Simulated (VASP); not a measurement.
# FeSi (P2_13) in VASP: single point with PBEsol

Aim: the single point of FeSi with PBEsol.

Everything below comes from runs of VASP 6.6.1. Logs are shortened: lines on timing, memory, paths and dates and some standing lists are left out, and cuts for length are marked.

## Step 1: The cell of the first run

The structure is cubic, space group P2_13 (No. 198). The conventional cell has a = 4.403 Å, b = 4.403 Å, c = 4.403 Å, α = 90.00°, β = 90.00°, γ = 90.00°. Within 3.0 Å of Fe (site symmetry 3) lie 7 Si at 2.26 to 2.47 Å and 6 Fe at 2.70 Å. Within 3.0 Å of Si (site symmetry 3) lie 7 Fe at 2.26 to 2.47 Å and 6 Si at 2.73 Å.

## Step 2: Single point, PBEsol

File INCAR:

```
SYSTEM = FeSi
PREC = Accurate
ENCUT = 600
EDIFF = 1E-6
ISMEAR = 0
SIGMA = 0.01
LREAL = .FALSE.
LASPH = .TRUE.
NELM = 120
ALGO = Normal
ISIF = 2
LWAVE = .FALSE.
LCHARG = .FALSE.
GGA = PS
NBANDS = 34
GGA_COMPAT = .FALSE.
```

File KPOINTS:

```
regular mesh
0
G
  4 4 4
  0 0 0
```

File POSCAR:

```
FeSi
1.0
    4.4033888676      0.0000000000      0.0000000000
    0.0000000000      4.4033888676      0.0000000000
    0.0000000000      0.0000000000      4.4033888676
Fe Si
4 4
Direct
    0.8631439300      0.6368560700      0.3631439300
    0.6368560700      0.3631439300      0.8631439300
    0.3631439300      0.8631439300      0.6368560700
    0.1368560700      0.1368560700      0.1368560700
    0.1590252797      0.3409747203      0.6590252797
    0.3409747203      0.6590252797      0.1590252797
    0.6590252797      0.1590252797      0.3409747203
    0.8409747203      0.8409747203      0.8409747203
```

Potentials or basis: VASP PAW PBE potentials, release 64 (Fe, Si).

Command:

```bash
$ cat potpaw_PBE.64/Fe/POTCAR potpaw_PBE.64/Si/POTCAR > POTCAR
$ mpirun -np 1 vasp_std > vasp.out
```

OUTCAR:

```text
SYSTEM = FeSi
   PREC = Accurate
   ENCUT = 600
   EDIFF = 1E-6
   ISMEAR = 0
   LREAL = .FALSE.
   LASPH = .TRUE.
   NELM = 120
   ISIF = 2
   GGA = PS

 ion  position               nearest neighbor table
   1  0.863  0.637  0.363-   5 2.26   6 2.29   7 2.29   8 2.29   7 2.47   8 2.47   6 2.47   2 2.70
                             2 2.70   4 2.70   4 2.70   3 2.70   3 2.70
   2  0.637  0.363  0.863-   6 2.26   5 2.29   7 2.29   8 2.29   5 2.47   7 2.47   8 2.47   1 2.70
                             1 2.70   4 2.70   3 2.70   3 2.70   4 2.70
   3  0.363  0.863  0.637-   7 2.26   6 2.29   5 2.29   8 2.29   6 2.47   5 2.47   8 2.47   4 2.70
                             4 2.70   2 2.70   1 2.70   1 2.70   2 2.70
   4  0.137  0.137  0.137-   8 2.26   6 2.29   7 2.29   5 2.29   6 2.47   5 2.47   7 2.47   3 2.70
                             3 2.70   1 2.70   2 2.70   1 2.70   2 2.70
   5  0.159  0.341  0.659-   1 2.26   2 2.29   3 2.29   4 2.29   3 2.47   4 2.47   2 2.47   8 2.73
                             6 2.73   6 2.73   8 2.73   7 2.73   7 2.73
   6  0.341  0.659  0.159-   2 2.26   1 2.29   3 2.29   4 2.29   1 2.47   3 2.47   4 2.47   8 2.73
                             5 2.73   5 2.73   7 2.73   7 2.73   8 2.73
   7  0.659  0.159  0.341-   3 2.26   2 2.29   1 2.29   4 2.29   2 2.47   1 2.47   4 2.47   8 2.73
                             8 2.73   5 2.73   6 2.73   6 2.73   5 2.73
   8  0.841  0.841  0.841-   4 2.26   2 2.29   3 2.29   1 2.29   2 2.47   1 2.47   3 2.47   5 2.73
                             6 2.73   7 2.73   7 2.73   5 2.73   6 2.73

  LATTYP: Found a simple cubic cell.
 ALAT       =     4.4033888676

  Lattice vectors:

 A1 = (   4.4033888676,   0.0000000000,   0.0000000000)
 A2 = (   0.0000000000,   4.4033888676,   0.0000000000)
 A3 = (   0.0000000000,   0.0000000000,   4.4033888676)

Analysis of symmetry for initial positions (statically):
=====================================================================
 Subroutine PRICEL returns:
 Original cell was already a primitive cell.

 Routine SETGRP: Setting up the symmetry group for a
 simple cubic supercell.

 Subroutine GETGRP returns: Found 12 space group operations
 (whereof  3 operations were pure point group operations)
 out of a pool of 48 trial point group operations.

The static configuration has the point symmetry C_3 .
 The point group associated with its full space group is T   .

Analysis of symmetry for dynamics (positions and initial velocities):
=====================================================================
 Subroutine PRICEL returns:
 Original cell was already a primitive cell.

 Routine SETGRP: Setting up the symmetry group for a
 simple cubic supercell.

 Subroutine GETGRP returns: Found 12 space group operations
 (whereof  3 operations were pure point group operations)
 out of a pool of 48 trial point group operations.

The dynamic configuration has the point symmetry C_3 .
 The point group associated with its full space group is T   .

 Subroutine INISYM returns: Found 12 space group operations
 (whereof  3 operations are pure point group operations),
 and found     1 'primitive' translations

----------------------------------------------------------------------------------------

                                     Primitive cell

  volume of cell :      85.3810

  direct lattice vectors                    reciprocal lattice vectors
     4.403388868  0.000000000  0.000000000     0.227097817  0.000000000  0.000000000
     0.000000000  4.403388868  0.000000000     0.000000000  0.227097817  0.000000000
     0.000000000  0.000000000  4.403388868     0.000000000  0.000000000  0.227097817

  length of vectors
     4.403388868  4.403388868  4.403388868     0.227097817  0.227097817  0.227097817

  position of ions in fractional coordinates (direct lattice)
     0.863143930  0.636856070  0.363143930
     0.636856070  0.363143930  0.863143930
     0.363143930  0.863143930  0.636856070
     0.136856070  0.136856070  0.136856070
     0.159025280  0.340974720  0.659025280
     0.340974720  0.659025280  0.159025280
     0.659025280  0.159025280  0.340974720
     0.840974720  0.840974720  0.840974720

  ion indices of the primitive-cell ions
   primitive index   ion index
                 1           1
                 2           2
                 3           3
                 4           4
                 5           5
                 6           6
                 7           7
                 8           8

----------------------------------------------------------------------------------------

 KPOINTS: regular mesh

Automatic generation of k-mesh.
 Grid dimensions read from file:
 generate k-points for:    4    4    4

 Generating k-lattice:

  Cartesian coordinates                     Fractional coordinates (reciprocal lattice)
     0.056774454  0.000000000  0.000000000     0.250000000  0.000000000  0.000000000
     0.000000000  0.056774454  0.000000000     0.000000000  0.250000000  0.000000000
     0.000000000  0.000000000  0.056774454     0.000000000  0.000000000  0.250000000

  Length of vectors
     0.056774454  0.056774454  0.056774454

  Shift w.r.t. Gamma in fractional coordinates (k-lattice)
     0.000000000  0.000000000  0.000000000

 Subroutine IBZKPT returns following result:
 ===========================================

 Found     11 irreducible k-points:

 Following reciprocal coordinates:
            Coordinates               Weight
  0.000000  0.000000  0.000000      1.000000
  0.250000  0.000000  0.000000      6.000000
  0.500000  0.000000  0.000000      3.000000
  0.250000  0.250000  0.000000     12.000000
  0.500000  0.250000  0.000000      6.000000
 -0.250000  0.500000  0.000000      6.000000
  0.500000  0.500000  0.000000      3.000000
  0.250000  0.250000  0.250000      8.000000
  0.500000  0.250000  0.250000     12.000000
  0.500000  0.500000  0.250000      6.000000
  0.500000  0.500000  0.500000      1.000000
   k-points           NKPTS =     11   k-points in BZ     NKDIM =     11   number of bands    NBANDS=     34
   number of dos      NEDOS =    301   number of ions     NIONS =      8
   total plane-waves  NPLWV =  46656
   dimension x,y,z NGX =    36 NGY =   36 NGZ =   36
   dimension x,y,z NGXF=    72 NGYF=   72 NGZF=   72
   ions per type =               4   4
   NGX,Y,Z   is equivalent  to a cutoff of  13.59, 13.59, 13.59 a.u.
   NGXF,Y,Z  is equivalent  to a cutoff of  27.18, 27.18, 27.18 a.u.
 SYSTEM =  FeSi
   PREC   = accura    normal or accurate (medium, high low for compatibility)
   ISTART =      0    job   : 0-new  1-cont  2-samecut
   ICHARG =      2    charge: 1-file 2-atom 10-const
   ISPIN  =      1    spin polarized calculation?
   LNONCOLLINEAR =      F non collinear calculations
   LSORBIT =      F    spin-orbit coupling
   LASPH  =      T    aspherical Exc in radial PAW
   ENCUT  =  600.0 eV  44.10 Ry    6.64 a.u.   8.79  8.79  8.79*2*pi/ulx,y,z
   NELM   =    120;   NELMIN=  2; NELMDL= -5     # of ELM steps
   EDIFF  = 0.1E-05   stopping-criterion for ELM
   LREAL  =      F    real-space projection
   EDIFFG = 0.1E-04   stopping-criterion for IOM
   NSW    =      0    number of steps for IOM
   IBRION =     -1    ionic relax: 0-MD 1-quasi-New 2-CG
   NFREE  =      0    steps in history (QN), initial steepest desc. (CG)
   ISIF   =      2    stress and relaxation
   ISYM   =      2    0-nonsym 1-usesym 2-fastsym
   POTIM  = 0.5000    time-step for ionic-motion
   TEBEG  =    0.0;   TEEND  =   0.0 temperature during run
   PSTRESS=    0.0 pullay stress
   NELECT =      48.0000    total number of electrons
   NUPDOWN=      -1.0000    fix difference up-down
   EMIN   =  10.00;   EMAX   =-10.00  energy-range for DOS
   EFERMI =   0.00;   METHOD = LEGACY
   ISMEAR =     0;   SIGMA  =   0.01  broadening in eV -4-tet -1-fermi 0-gaus
   EFERMI_NEDOS =   21; number of points for ismear=-14 and -15
   IALGO  =     38    algorithm
   IMIX   =      4    mixing-type and parameters
     AMIX     =   0.40;   BMIX     =  1.00
     AMIX_MAG =   1.60;   BMIX_MAG =  1.00
  volume/ion in A,a.u.               =      10.67        72.02
  Fermi-wavevector in a.u.,A,eV,Ry     =   1.351144  2.553291 24.838650  1.825589
  Thomas-Fermi vector in A             =   2.478590
   LORBIT       =      0    0 simple, 1 ext, 2 COOP (PROOUT), +10 PAW based schemes
   GGA     = PS    functional components
   LHFCALC =     F    Hartree Fock is set to
   AEXX    =    0.0000 exact exchange contribution
   IVDW    =     0    specifies the selected vdW correction
   LEPSILON=     F    determine dielectric tensor
   LRPA    =     F    only Hartree local field effects (RPA)
 non-spin polarized calculation
 Gauss-broadening in eV      SIGMA  =   0.01
  energy-cutoff  :      600.00
  volume of cell :       85.38
 maximum number of plane-waves:      2897
   NGX = 17   NGY = 17   NGZ = 17

 number of electron      48.0000004 magnetization

 Free energy of the ion-electron system (eV)
  ---------------------------------------------------
  ext. energy  EPLUGINS =         0.00000000
  ---------------------------------------------------
  free energy    TOTEN  =       -63.82532444 eV

  energy without entropy =      -63.82532444  energy(sigma->0) =      -63.82532444

 E-fermi :  10.0955     XC(G=0): -13.0502

 val. band max:       10.0071540084   @ k =   0.5000   0.0000   0.0000
 cond. band min:      10.1604795595   @ k =   0.2500   0.2500   0.0000
 fundamental gap:      0.1533255512
 Fermi energy:        10.0955347463

 k-point     1 :       0.0000    0.0000    0.0000
  band No.  band energies     occupation
      1      -3.4675      2.00000
      2       1.9996      2.00000
      3       1.9996      2.00000
      4       1.9996      2.00000
      5       4.8236      2.00000
      6       4.8236      2.00000
[... 26 lines left out ...]
     33      14.4802      0.00000
     34      14.4802      0.00000

 k-point     2 :       0.2500    0.0000    0.0000
  band No.  band energies     occupation
      1      -2.9956      2.00000
      2       0.2703      2.00000
      3       2.2688      2.00000
      4       3.0461      2.00000
      5       4.0466      2.00000
      6       5.0579      2.00000
[... 26 lines left out ...]
     33      14.8514      0.00000
     34      14.8608      0.00000

 k-point     3 :       0.5000    0.0000    0.0000
  band No.  band energies     occupation
      1      -1.6526      2.00000
      2      -1.6526      2.00000
      3       2.9734      2.00000
      4       2.9734      2.00000
      5       4.4127      2.00000
      6       4.4127      2.00000
[... 26 lines left out ...]
     33      15.2382      0.00000
     34      15.2382      0.00000

 k-point     4 :       0.2500    0.2500    0.0000
  band No.  band energies     occupation
      1      -2.5349      2.00000
      2       0.2722      2.00000
      3       1.2796      2.00000
      4       3.1438      2.00000
      5       4.0720      2.00000
      6       4.4879      2.00000
[... 26 lines left out ...]
     33      14.7144      0.00000
     34      14.9392      0.00000

 k-point     5 :       0.5000    0.2500    0.0000
  band No.  band energies     occupation
      1      -1.2388      2.00000
      2      -1.2388      2.00000
      3       1.9367      2.00000
      4       1.9367      2.00000
      5       4.7368      2.00000
      6       4.7368      2.00000
[... 140 lines left out ...]
 k-point     9 :       0.5000    0.2500    0.2500
  band No.  band energies     occupation
      1      -0.8415      2.00000
      2      -0.8415      2.00000
      3       1.8006      2.00000
      4       1.8006      2.00000
      5       3.5340      2.00000
      6       3.5340      2.00000
[... 26 lines left out ...]
     33      15.6987      0.00000
     34      15.6987      0.00000

 k-point    10 :       0.5000    0.5000    0.2500
  band No.  band energies     occupation
      1      -0.0712      2.00000
      2      -0.0712      2.00000
      3       0.9079      2.00000
      4       0.9079      2.00000
      5       3.6646      2.00000
      6       3.6646      2.00000
[... 26 lines left out ...]
     33      16.2540      0.00000
     34      16.2540      0.00000

 k-point    11 :       0.5000    0.5000    0.5000
  band No.  band energies     occupation
      1       0.7758      2.00000
      2       0.7758      2.00000
      3       0.7758      2.00000
      4       0.7758      2.00000
      5       3.3798      2.00000
      6       3.3798      2.00000
[... 26 lines left out ...]
     33      16.3542      0.00000
     34      16.3542      0.00000

------------------------ aborting loop because EDIFF is reached ----------------------------------------

  FORCE on cell =-STRESS in cart. coord.  units (eV):
  Direction    XX          YY          ZZ          XY          YZ          ZX
  --------------------------------------------------------------------------------------
  -------------------------------------------------------------------------------------
  Total        0.3262404      0.3262404      0.3262404      0.0000000      0.0000000     -0.0000000
  in kB        6.1219138      6.1219138      6.1219138      0.0000000      0.0000000     -0.0000000
  external PRESSURE =       6.1219138 kB  Pullay stress =       0.0000000 kB

 VOLUME and BASIS-vectors are now :
 -----------------------------------------------------------------------------
  energy-cutoff  :      600.00
  volume of cell :       85.38
      direct lattice vectors                 reciprocal lattice vectors
     4.403388868  0.000000000  0.000000000     0.227097817  0.000000000  0.000000000
     0.000000000  4.403388868  0.000000000     0.000000000  0.227097817  0.000000000
     0.000000000  0.000000000  4.403388868     0.000000000  0.000000000  0.227097817

 POSITION                                       TOTAL-FORCE (eV/Angst)
 -----------------------------------------------------------------------------------
      3.80076      2.80432      1.59906        -0.027166      0.027166     -0.027166
      2.80432      1.59906      3.80076         0.027166     -0.027166     -0.027166
      1.59906      3.80076      2.80432        -0.027166     -0.027166      0.027166
      0.60263      0.60263      0.60263         0.027166      0.027166      0.027166
      0.70025      1.50144      2.90194        -0.006692      0.006692     -0.006692
      1.50144      2.90194      0.70025         0.006692     -0.006692     -0.006692
      2.90194      0.70025      1.50144        -0.006692     -0.006692      0.006692
      3.70314      3.70314      3.70314         0.006692      0.006692      0.006692
 -----------------------------------------------------------------------------------
    total drift:                               -0.000001     -0.000001     -0.000000

  FREE ENERGIE OF THE ION-ELECTRON SYSTEM (eV)
  ---------------------------------------------------
  free  energy   TOTEN  =       -63.8253244381 eV

  energy  without entropy=      -63.8253244381  energy(sigma->0) =      -63.82532444
```

Wall time 34 s (1 thread of Intel Xeon (Emerald Rapids), shared host); peak memory 0.21 GiB.

Results:

```
Free energy            : -63.8253 eV
Pressure               : 0.6 GPa
Largest force          : 0.047 eV/Å
Band gap on the k mesh : 0.15 eV (least direct gap 0.18 eV)
```

Forces on the atoms (eV/Å):
```
Fe  -0.027  0.027 -0.027
Fe   0.027 -0.027 -0.027
Fe  -0.027 -0.027  0.027
Fe   0.027  0.027  0.027
Si  -0.007  0.007 -0.007
Si   0.007 -0.007 -0.007
Si  -0.007 -0.007  0.007
Si   0.007  0.007  0.007
```

Caveat: the PAW data sets were made with another functional, which shifts forces and pressure a little. A k mesh can miss the band edges.
